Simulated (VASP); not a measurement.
# GaN (P6_3mc) in VASP: a series of runs

Runs on GaN. Level: PBE. Tasks: single point, relaxation of cell and atoms.

All numbers are computed with VASP 6.6.1; they aren't measurements. Logs are shortened: lines on timing, memory, paths and dates and some standing lists are left out, and cuts for length are marked.

### 1 The cell of the first run

The structure is hexagonal, space group P6_3mc (No. 186). Conventional cell: a = 3.218 Å, b = 3.218 Å, c = 5.243 Å, α = 90.00°, β = 90.00°, γ = 120.00°. Ga (site symmetry 3m) has 4 N at 1.88 to 2.36 Å within 2.5 Å. Within 2.5 Å of N (site symmetry 3m) lie 4 Ga at 1.88 to 2.36 Å.

### 2 Single point, PBE

INCAR

```
SYSTEM = GaN
PREC = Accurate ; ENCUT = 600
EDIFF = 1E-6 ; ISMEAR = 0
SIGMA = 0.01 ; LREAL = .False.
LASPH = .True. ; NELM = 120
ALGO = Normal ; ISIF = 2
LWAVE = .False. ; LCHARG = .False.
GGA = PE ; NBANDS = 26
GGA_COMPAT = .False.
```

KPOINTS

```
regular mesh
0
Gamma
  8 8 5
  0 0 0
```

POSCAR

```
GaN
1.0
    3.2183809660      0.0000000000      0.0000000000
   -1.6091904830      2.7871996756      0.0000000000
    0.0000000000      0.0000000000      5.2429781374
Ga N
2 2
Direct
    0.3333333333      0.6666666667      0.0000517135
    0.6666666667      0.3333333333      0.5000517135
    0.3333333333      0.6666666667      0.4507482865
    0.6666666667      0.3333333333      0.9507482865
```

Potentials or basis: VASP PAW PBE potentials, release 64 (Ga_d, N).

Run with:

```sh
cat potpaw_PBE.64/Ga_d/POTCAR potpaw_PBE.64/N/POTCAR > POTCAR
mpirun -np 1 vasp_std > vasp.out
```

OUTCAR:

```text
SYSTEM = GaN
   PREC = Accurate
   ENCUT = 600
   EDIFF = 1E-6
   ISMEAR = 0
   LREAL = .False.
   LASPH = .True.
   NELM = 120
   ISIF = 2
   GGA = PE

 ion  position               nearest neighbor table
   1  0.333  0.667  0.000-   4 1.88   4 1.88   4 1.88
   2  0.667  0.333  0.500-   3 1.88   3 1.88   3 1.88
   3  0.333  0.667  0.451-   2 1.88   2 1.88   2 1.88
   4  0.667  0.333  0.951-   1 1.88   1 1.88   1 1.88

  LATTYP: Found a hexagonal cell.
 ALAT       =     3.2183809660
 C/A-ratio  =     1.6290731870

  Lattice vectors:

 A1 = (   3.2183809660,   0.0000000000,   0.0000000000)
 A2 = (  -1.6091904830,   2.7871996756,   0.0000000000)
 A3 = (   0.0000000000,   0.0000000000,   5.2429781374)

Analysis of symmetry for initial positions (statically):
=====================================================================
 Subroutine PRICEL returns:
 Original cell was already a primitive cell.

 Routine SETGRP: Setting up the symmetry group for a
 hexagonal supercell.

 Subroutine GETGRP returns: Found 12 space group operations
 (whereof  6 operations were pure point group operations)
 out of a pool of 24 trial point group operations.

The static configuration has the point symmetry C_3v.
 The point group associated with its full space group is C_6v.

Analysis of symmetry for dynamics (positions and initial velocities):
=====================================================================
 Subroutine PRICEL returns:
 Original cell was already a primitive cell.

 Routine SETGRP: Setting up the symmetry group for a
 hexagonal supercell.

 Subroutine GETGRP returns: Found 12 space group operations
 (whereof  6 operations were pure point group operations)
 out of a pool of 24 trial point group operations.

The dynamic configuration has the point symmetry C_3v.
 The point group associated with its full space group is C_6v.

 Subroutine INISYM returns: Found 12 space group operations
 (whereof  6 operations are pure point group operations),
 and found     1 'primitive' translations

----------------------------------------------------------------------------------------

                                     Primitive cell

  volume of cell :      47.0309

  direct lattice vectors                    reciprocal lattice vectors
     3.218380966  0.000000000  0.000000000     0.310715236  0.179391525  0.000000000
    -1.609190483  2.787199676  0.000000000     0.000000000  0.358783050  0.000000000
     0.000000000  0.000000000  5.242978137     0.000000000  0.000000000  0.190731293

  length of vectors
     3.218380966  3.218380966  5.242978137     0.358783050  0.358783050  0.190731293

  position of ions in fractional coordinates (direct lattice)
     0.333333333  0.666666667  0.000051713
     0.666666667  0.333333333  0.500051713
     0.333333333  0.666666667  0.450748287
     0.666666667  0.333333333  0.950748287

  ion indices of the primitive-cell ions
   primitive index   ion index
                 1           1
                 2           2
                 3           3
                 4           4

----------------------------------------------------------------------------------------

 KPOINTS: regular mesh

Automatic generation of k-mesh.
 Grid dimensions read from file:
 generate k-points for:    8    8    5

 Generating k-lattice:

  Cartesian coordinates                     Fractional coordinates (reciprocal lattice)
     0.038839404  0.022423941  0.000000000     0.125000000  0.000000000  0.000000000
     0.000000000  0.044847881  0.000000000     0.000000000  0.125000000  0.000000000
     0.000000000  0.000000000  0.038146259     0.000000000  0.000000000  0.200000000

  Length of vectors
     0.044847881  0.044847881  0.038146259

  Shift w.r.t. Gamma in fractional coordinates (k-lattice)
     0.000000000  0.000000000  0.000000000

 Subroutine IBZKPT returns following result:
 ===========================================

 Found     30 irreducible k-points:

 Following reciprocal coordinates:
            Coordinates               Weight
  0.000000  0.000000  0.000000      1.000000
  0.125000  0.000000  0.000000      6.000000
  0.250000  0.000000  0.000000      6.000000
  0.375000  0.000000  0.000000      6.000000
  0.500000  0.000000  0.000000      3.000000
  0.125000  0.125000  0.000000      6.000000
[... 16 lines left out ...]
  0.250000  0.000000  0.400000     12.000000
  0.375000  0.000000  0.400000     12.000000
 [... further k-points ...]
   k-points           NKPTS =     30   k-points in BZ     NKDIM =     30   number of bands    NBANDS=     26
   number of dos      NEDOS =    301   number of ions     NIONS =      4
   total plane-waves  NPLWV =  32928
   dimension x,y,z NGX =    28 NGY =   28 NGZ =   42
   dimension x,y,z NGXF=    56 NGYF=   56 NGZF=   84
   ions per type =               2   2
   NGX,Y,Z   is equivalent  to a cutoff of  14.46, 14.46, 13.32 a.u.
   NGXF,Y,Z  is equivalent  to a cutoff of  28.93, 28.93, 26.63 a.u.
 SYSTEM =  GaN
   PREC   = accura    normal or accurate (medium, high low for compatibility)
   ISTART =      0    job   : 0-new  1-cont  2-samecut
   ICHARG =      2    charge: 1-file 2-atom 10-const
   ISPIN  =      1    spin polarized calculation?
   LNONCOLLINEAR =      F non collinear calculations
   LSORBIT =      F    spin-orbit coupling
   LASPH  =      T    aspherical Exc in radial PAW
   ENCUT  =  600.0 eV  44.10 Ry    6.64 a.u.   6.43  6.43 10.47*2*pi/ulx,y,z
   NELM   =    120;   NELMIN=  2; NELMDL= -5     # of ELM steps
   EDIFF  = 0.1E-05   stopping-criterion for ELM
   LREAL  =      F    real-space projection
   EDIFFG = 0.1E-04   stopping-criterion for IOM
   NSW    =      0    number of steps for IOM
   IBRION =     -1    ionic relax: 0-MD 1-quasi-New 2-CG
   NFREE  =      0    steps in history (QN), initial steepest desc. (CG)
   ISIF   =      2    stress and relaxation
   ISYM   =      2    0-nonsym 1-usesym 2-fastsym
   POTIM  = 0.5000    time-step for ionic-motion
   TEBEG  =    0.0;   TEEND  =   0.0 temperature during run
   PSTRESS=    0.0 pullay stress
   NELECT =      36.0000    total number of electrons
   NUPDOWN=      -1.0000    fix difference up-down
   EMIN   =  10.00;   EMAX   =-10.00  energy-range for DOS
   EFERMI =   0.00;   METHOD = LEGACY
   ISMEAR =     0;   SIGMA  =   0.01  broadening in eV -4-tet -1-fermi 0-gaus
   EFERMI_NEDOS =   21; number of points for ismear=-14 and -15
   IALGO  =     38    algorithm
   IMIX   =      4    mixing-type and parameters
     AMIX     =   0.40;   BMIX     =  1.00
     AMIX_MAG =   1.60;   BMIX_MAG =  1.00
  volume/ion in A,a.u.               =      11.76        79.35
  Fermi-wavevector in a.u.,A,eV,Ry     =   1.497549  2.829958 30.513160  2.242654
  Thomas-Fermi vector in A             =   2.609423
   LORBIT       =      0    0 simple, 1 ext, 2 COOP (PROOUT), +10 PAW based schemes
   GGA     = PE    functional components
   LHFCALC =     F    Hartree Fock is set to
   AEXX    =    0.0000 exact exchange contribution
   IVDW    =     0    specifies the selected vdW correction
   LEPSILON=     F    determine dielectric tensor
   LRPA    =     F    only Hartree local field effects (RPA)
 non-spin polarized calculation
 Gauss-broadening in eV      SIGMA  =   0.01
  energy-cutoff  :      600.00
  volume of cell :       47.03
 maximum number of plane-waves:      1593
 NGX is ok and might be reduce to    28

 number of electron      36.0000004 magnetization

 Free energy of the ion-electron system (eV)
  ---------------------------------------------------
  ext. energy  EPLUGINS =         0.00000000
  ---------------------------------------------------
  free energy    TOTEN  =       -23.58348723 eV

  energy without entropy =      -23.58348723  energy(sigma->0) =      -23.58348723

 E-fermi :   5.4164     XC(G=0): -11.5017

 val. band max:        5.3212455028   @ k =   0.0000   0.0000   0.0000
 cond. band min:       6.9013962268   @ k =   0.0000   0.0000   0.0000
 fundamental gap:      1.5801507240
 Fermi energy:         5.4164139587

 k-point     1 :       0.0000    0.0000    0.0000
  band No.  band energies     occupation
      1     -10.9906      2.00000
      2     -10.3061      2.00000
      3      -8.5551      2.00000
      4      -8.5551      2.00000
      5      -8.5371      2.00000
      6      -8.5371      2.00000
[... 18 lines left out ...]
     25      16.1935      0.00000
     26      16.1935      0.00000

 k-point     2 :       0.1250    0.0000    0.0000
  band No.  band energies     occupation
      1     -10.8385      2.00000
      2     -10.2328      2.00000
      3      -8.5606      2.00000
      4      -8.5235      2.00000
      5      -8.5186      2.00000
      6      -8.4989      2.00000
[... 18 lines left out ...]
     25      15.6911      0.00000
     26      16.7391      0.00000

 k-point     3 :       0.2500    0.0000    0.0000
  band No.  band energies     occupation
      1     -10.4787      2.00000
      2     -10.0791      2.00000
      3      -8.5346      2.00000
      4      -8.4622      2.00000
      5      -8.4401      2.00000
      6      -8.4060      2.00000
[... 18 lines left out ...]
     25      16.8261      0.00000
     26      17.8618      0.00000

 k-point     4 :       0.3750    0.0000    0.0000
  band No.  band energies     occupation
      1     -10.1651      2.00000
      2      -9.9668      2.00000
      3      -8.4917      2.00000
      4      -8.4000      2.00000
      5      -8.3830      2.00000
      6      -8.3721      2.00000
[... 18 lines left out ...]
     25      17.4416      0.00000
     26      17.8701      0.00000
[... 496 lines left out ...]
      1     -10.5689      2.00000
      2     -10.3776      2.00000
      3      -8.5514      2.00000
      4      -8.5400      2.00000
      5      -8.5186      2.00000
      6      -8.5120      2.00000
[... 18 lines left out ...]
     25      15.5368      0.00000
     26      15.9233      0.00000

 k-point    23 :       0.2500    0.0000    0.4000
  band No.  band energies     occupation
      1     -10.2808      2.00000
      2     -10.1567      2.00000
      3      -8.5181      2.00000
      4      -8.4945      2.00000
      5      -8.4330      2.00000
      6      -8.4219      2.00000
[... 18 lines left out ...]
     25      16.8592      0.00000
     26      17.1485      0.00000

 k-point    24 :       0.3750    0.0000    0.4000
  band No.  band energies     occupation
      1     -10.0478      2.00000
      2      -9.9873      2.00000
      3      -8.4925      2.00000
      4      -8.4583      2.00000
      5      -8.3691      2.00000
      6      -8.3436      2.00000
[... 18 lines left out ...]
     25      17.8170      0.00000
     26      18.1938      0.00000

 [... further k-points ...]
[... 5 lines left out ...]
  --------------------------------------------------------------------------------------
  -------------------------------------------------------------------------------------
  Total        3.1032747      3.1032747     -0.7042654      0.0000000      0.0000000      0.0000000
  in kB      105.7175827    105.7175827    -23.9918273      0.0000000      0.0000000      0.0000000
  external PRESSURE =      62.4811127 kB  Pullay stress =       0.0000000 kB

 VOLUME and BASIS-vectors are now :
 -----------------------------------------------------------------------------
  energy-cutoff  :      600.00
  volume of cell :       47.03
      direct lattice vectors                 reciprocal lattice vectors
     3.218380966  0.000000000  0.000000000     0.310715236  0.179391525  0.000000000
    -1.609190483  2.787199676  0.000000000     0.000000000  0.358783050  0.000000000
     0.000000000  0.000000000  5.242978137     0.000000000  0.000000000  0.190731293

 POSITION                                       TOTAL-FORCE (eV/Angst)
 -----------------------------------------------------------------------------------
     -0.00000      1.85813      0.00027         0.000000      0.000000      1.082469
      1.60919      0.92907      2.62176        -0.000000     -0.000000      1.082469
     -0.00000      1.85813      2.36326         0.000000     -0.000000     -1.082469
      1.60919      0.92907      4.98475        -0.000000      0.000000     -1.082469
 -----------------------------------------------------------------------------------
    total drift:                                0.000000      0.000001      0.000030

  FREE ENERGIE OF THE ION-ELECTRON SYSTEM (eV)
  ---------------------------------------------------
  free  energy   TOTEN  =       -23.5834872260 eV

  energy  without entropy=      -23.5834872260  energy(sigma->0) =      -23.58348723
```

Run time: 99 s. Hardware: 1 thread of Intel Xeon 8259CL, shared host; peak memory 0.2 GiB.

Results:

* Free energy: -23.5835 eV
* Pressure: 6.2 GPa
* Largest force: 1.082 eV/Å
* Band gap on the k mesh: 1.58 eV

Forces in eV/Å, atoms in the order of the input:
```
Ga   0.000  0.000  1.082
Ga   0.000  0.000  1.082
N    0.000  0.000 -1.082
N    0.000  0.000 -1.082
```

Caveat: the stress differs along the axes, from -2 to 11 GPa; forces of over 1 eV/Å act on the atoms, so gaps and moduli don't describe the material at rest.

### 3 Single point, PBE

INCAR

```
ALGO = Normal
EDIFF = 1E-6
ENCUT = 600
GGA = PE
GGA_COMPAT = F
ISIF = 2
ISMEAR = 0
LASPH = T
LCHARG = F
LREAL = F
LWAVE = F
NBANDS = 26
NELM = 120
PREC = Accurate
SIGMA = 0.01
```

KPOINTS

```
k-points
0
Gamma
  8 8 5
```

POSCAR

```
GaN
1.0
    3.2183809660      0.0000000000      0.0000000000
   -1.6091904830      2.7871996756      0.0000000000
    0.0000000000      0.0000000000      5.2429781374
Ga N
2 2
Direct
    0.3333333333      0.6666666667      0.0000258568
    0.6666666667      0.3333333333      0.5000258568
    0.3333333333      0.6666666667      0.4753741432
    0.6666666667      0.3333333333      0.9753741432
```

Potentials or basis: VASP PAW PBE potentials, release 64 (Ga_d, N).

Run with:

```sh
cat potpaw_PBE.64/Ga_d/POTCAR potpaw_PBE.64/N/POTCAR > POTCAR
mpirun -np 1 vasp_std > vasp.out
```

Wall time 1.8 min (1 thread of Intel Xeon 8259CL, shared host); peak memory 0.19 GiB.

Results (log left out):

- Free energy: -23.3591 eV
- Pressure: 8.1 GPa
- Largest force: 0.616 eV/Å
- Band gap on the k mesh: 1.65 eV

Forces in eV/Å, atoms in the order of the input:
```
Ga   0.000  0.000  0.616
Ga   0.000  0.000  0.616
N    0.000  0.000 -0.616
N    0.000  0.000 -0.616
```

Stress tensor (GPa, compression positive):
```
12.43  0.00  0.00
 0.00 12.43  0.00
 0.00  0.00 -0.62
```

Levels at points of the mesh, in eV from the valence-band top:
| k point | band 15 | band 16 | band 17 | band 18 | band 19 | band 20 | band 21 | band 22 |
| --- | --- | --- | --- | --- | --- | --- | --- | --- |
| (0.00, 0.00, 0.00) | -1.36 | -0.68 | -0.68 | 0.00 | 1.65 | 3.16 | 8.80 | 9.43 |
| (0.50, 0.00, 0.00) | -3.33 | -3.17 | -2.21 | -1.21 | 4.37 | 5.10 | 5.79 | 8.15 |

Caveat: the stress differs along the axes, from -1 to 12 GPa.

### 4 Relaxation of cell and atoms, PBE

This run uses another cell than the first one, of 11.42 Å³/atom.

INCAR

```
SYSTEM = GaN
ALGO = Normal
EDIFF = 1E-7
EDIFFG = -0.005
ENCUT = 600
GGA = PE
GGA_COMPAT = .FALSE.
IBRION = 2
ISIF = 3
ISMEAR = 0
LASPH = .TRUE.
LCHARG = .FALSE.
LREAL = .FALSE.
LWAVE = .FALSE.
NELM = 120
NELMIN = 4
NSW = 80
PREC = Accurate
SIGMA = 0.01
```

KPOINTS

```
k-points
0
G
  8 8 5
  0 0 0
```

POSCAR

```
GaN
1.0
    3.1890000000      0.0000000000      0.0000000000
   -1.5945000000      2.7617550127      0.0000000000
    0.0000000000      0.0000000000      5.1850000000
Ga N
2 2
Direct
    0.3333333333      0.6666666667      0.0000000000
    0.6666666667      0.3333333333      0.5000000000
    0.3333333333      0.6666666667      0.3770000000
    0.6666666667      0.3333333333      0.8770000000
```

Run with:

```sh
cat potpaw_PBE.64/Ga_d/POTCAR potpaw_PBE.64/N/POTCAR > POTCAR
mpirun -np 1 vasp_std > vasp.out
```

It took 5.9 min on 1 thread of Intel Xeon 8259CL, shared host; peak memory 0.2 GiB.

The run converged. Its results:

* Free energy: -24.3284 eV
* Relaxed volume: 11.76 Å³/atom
* Relaxed cell: a = 3.218 Å, b = 3.218 Å, c = 5.244 Å, α = 90.00°, β = 90.00°, γ = 120.00°
* Space group after relaxing (to 0.1 Å): P6_3mc (No. 186)
* Energy gained by relaxing: 5.5 meV/atom
* Ionic steps: 8
* Pressure after relaxing: 0.0 GPa
* Band gap on the k mesh: 1.72 eV

Step by step:
| step | energy change (eV) | largest force (eV/Å) | pressure (GPa) | volume (Å³) |
| --- | --- | --- | --- | --- |
| 1 | 0.0000 | 0.0013 | 5.32 | 45.67 |
| 2 | -0.0067 | 0.0090 | -4.04 | 48.22 |
| 3 | -0.0220 | 0.0067 | -0.02 | 47.03 |
| 4 | -0.0220 | 0.0066 | 0.09 | 47.00 |
| 5 | -0.0220 | 0.0063 | 0.08 | 47.00 |
| 6 | -0.0221 | 0.0062 | 0.08 | 47.00 |
| 7 | -0.0221 | 0.0029 | -0.11 | 47.04 |
| 8 | -0.0221 | 0.0009 | 0.04 | 47.03 |

Final structure:
```
Ga N
1.0
     3.21803    0.00000    0.00000
    -1.60902    2.78690    0.00000
     0.00000    0.00000    5.24352
Ga N
2 2
Cartesian
  0.0000 1.8579 0.0007
  1.6090 0.9290 2.6225
  0.0000 1.8579 1.9761
  1.6090 0.9290 4.5978
```

Levels at points of the mesh, in eV from the valence-band top:
| k point | band 16 | band 17 | band 18 | band 19 | band 20 | band 21 |
| --- | --- | --- | --- | --- | --- | --- |
| (0.00, 0.00, 0.00) | -0.04 | 0.00 | 0.00 | 1.72 | 4.07 | 9.02 |
| (0.50, 0.00, 0.00) | -2.64 | -2.12 | -0.96 | 4.98 | 5.37 | 5.98 |

### 5 Overview

```tsv
task	cell	gap on the mesh (eV)	pressure (GPa)	largest force (eV/Å)
single point	a = 3.218, b = 3.218, c = 5.243 Å, angles 90.0, 90.0, 120.0°, 4 atoms, atomic positions A	1.58	6.2	1.08
single point	a = 3.218, b = 3.218, c = 5.243 Å, angles 90.0, 90.0, 120.0°, 4 atoms, atomic positions B	1.65	8.1	0.62
relaxation of cell and atoms	relaxed from a = 3.189, b = 3.189, c = 5.185 Å, angles 90.0, 90.0, 120.0°, 4 atoms, atomic positions C	1.72	0.0	-
```

Alike in all rows: level PBE; potentials or basis VASP PAW PBE potentials, release 64 (Ga_d, N); no spin polarisation; k mesh 8 × 8 × 5; cutoff (eV) 600; smearing gaussian 0.01 eV.

Caveats: the stress differs along the axes, from -2 to 11 GPa (at least some runs); forces of over 1 eV/Å act on the atoms, so gaps and moduli don't describe the material at rest (at least some runs); the stress differs along the axes, from -1 to 12 GPa (at least some runs).

Total energies depend on the potentials used, so only differences within one code and one set of settings carry meaning.
